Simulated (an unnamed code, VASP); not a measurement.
Two plane-wave programs on P

File INCAR:

```
SYSTEM = P
PREC = Accurate
ENCUT = 520
EDIFF = 1E-6
ISMEAR = 0
SIGMA = 0.05
LREAL = .FALSE.
LASPH = .TRUE.
NELM = 100
ALGO = Normal
ISIF = 2
LWAVE = .FALSE.
LCHARG = .FALSE.
GGA = PS
NBANDS = 30
```

KPOINTS

```
Automatic mesh
0
G
  6 6 6
  0 0 0
```

The input POSCAR:

```
P
1.0
    4.6294112731     -4.0855502189     -0.0091770362
    4.6294112731      4.0855502189     -0.0091770362
   -0.0342585451      0.0000000000      5.0295488591
P
8
Direct
    0.8512742797      0.8512742797      0.2375644293
    0.1487257203      0.1487257203      0.7624355707
    0.7191783959      0.7191783959      0.5855434286
    0.2808216041      0.2808216041      0.4144565714
    0.5015958456      0.7783891987      0.2493767515
    0.2216108013      0.4984041544      0.7506232485
    0.4984041544      0.2216108013      0.7506232485
    0.7783891987      0.5015958456      0.2493767515
```

Input for the unnamed code:

```yaml
crystal:
  lattice:
    - [4.6294112731, -4.0855502189, -0.0091770362]
    - [4.6294112731, 4.0855502189, -0.0091770362]
    - [-0.0342585451, 0.0, 5.0295488591]
  atoms:
    - { symbol: P, position: [0.8512742797, 0.8512742797, 0.2375644293] }
    - { symbol: P, position: [0.1487257203, 0.1487257203, 0.7624355707] }
    - { symbol: P, position: [0.7191783959, 0.7191783959, 0.5855434286] }
    - { symbol: P, position: [0.2808216041, 0.2808216041, 0.4144565714] }
    - { symbol: P, position: [0.5015958456, 0.7783891987, 0.2493767515] }
    - { symbol: P, position: [0.2216108013, 0.4984041544, 0.7506232485] }
    - { symbol: P, position: [0.4984041544, 0.2216108013, 0.7506232485] }
    - { symbol: P, position: [0.7783891987, 0.5015958456, 0.2493767515] }
basis:
  ecutwfc: 420
kpoints:
  mp_grid: { grid: [6, 6, 6] }
hamiltonian:
  xc: pbesol
scf:
  occupations: { method: gaussian, width: 0.05 }
output:
  forces: true
  stress: true
  eigenvalues: true
```

Change from the starting cell: strain +0.025 along x and y, -0.050 along z, atoms carried along.

Alike in both runs: task single point; functional PBEsol; k mesh 6 × 6 × 6; occupations gaussian, width 0.05 eV; no spin polarisation.

|  | VASP | unnamed code |
| --- | --- | --- |
| version | VASP 6.6.1 | unnamed code |
| potentials or method | VASP PAW PBE potentials, release 64 (P) | scalar-relativistic, plane waves, PAW |
| plane-wave cutoff (eV) | 520 | 420 |
| valence electrons in the cell | 40 | 40 |

```tsv
	VASP	unnamed code	unnamed code less VASP
gap on the k mesh at the Fermi level (eV)	2.12	2.12	+0.005
least direct gap on the mesh (eV)	2.47	2.48	+0.010
pressure (GPa)	0.3	0.5	+0.22
traceless stress, the component that is largest in VASP (GPa)	5.79	5.81	+0.018
rms of the force components (eV/Å)	0.670	0.678	+0.0086
```

VASP's potentials were made for PBE, not for PBEsol. Atom by atom the forces differ by 0.049 eV/Å (rms over components).

Run times:

- unnamed code: 14 s of wall time on 2 threads of an Arm Neoverse V1, started by `dft run input.yaml --threads 2 --pin off --max-ram 5120MiB --backend cpu --events-out ev --progress --plain --runs-dir out`.

Each time is that of a single run on a shared host, so it is rough. A run may also have computed things that aren't shown. The unnamed code was a development build.
